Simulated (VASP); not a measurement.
Here is a VASP 6.6.1 calculation.

Contents of INCAR:

```
PREC = Accurate
ENCUT = 520
EDIFF = 1E-6
ISMEAR = 0
SIGMA = 0.1
LREAL = False
LASPH = True
NELM = 60
ALGO = Normal
ISIF = 2
LWAVE = False
LCHARG = True
GGA = PS
LELF = True
LVHAR = True
NBANDS = 29
```

KPOINTS

```
regular mesh
0
Gamma
  10 10 10
```

Contents of POSCAR:

```
TiSi2
1.0
    1.7586386676     -6.6736470379      0.0000000000
    1.7586386676      6.6736470379      0.0000000000
    0.0000000000      0.0000000000      3.5555857143
Ti Si
2 4
Direct
    0.8975267056      0.1024732944      0.7500000000
    0.1024732944      0.8975267056      0.2500000000
    0.5600121476      0.4399878524      0.7500000000
    0.4399878524      0.5600121476      0.2500000000
    0.2497284079      0.7502715921      0.7500000000
    0.7502715921      0.2497284079      0.2500000000
```

Potentials or basis: VASP PAW PBE potentials, release 64 (Ti_sv, Si).

The run is started by

```bash
$ cat potpaw_PBE.64/Ti_sv/POTCAR potpaw_PBE.64/Si/POTCAR > POTCAR
$ mpirun -np 1 vasp_std > vasp.out
```

(1) What does it give for the band gap on the k mesh?

(2) Estimate the pressure.

Answers

(1) zero (bands 20 and 21 overlap by 1.01 eV).

(2) 0.1 GPa.

Caveat: the PAW data sets were made with another functional, which shifts forces and pressure a little.

Cost: the PBEsol single point behind this (6 atoms in its input) took 9.4 min of wall time on one MPI rank of AMD EPYC 7R13 (Zen 3). The host was shared with other jobs.
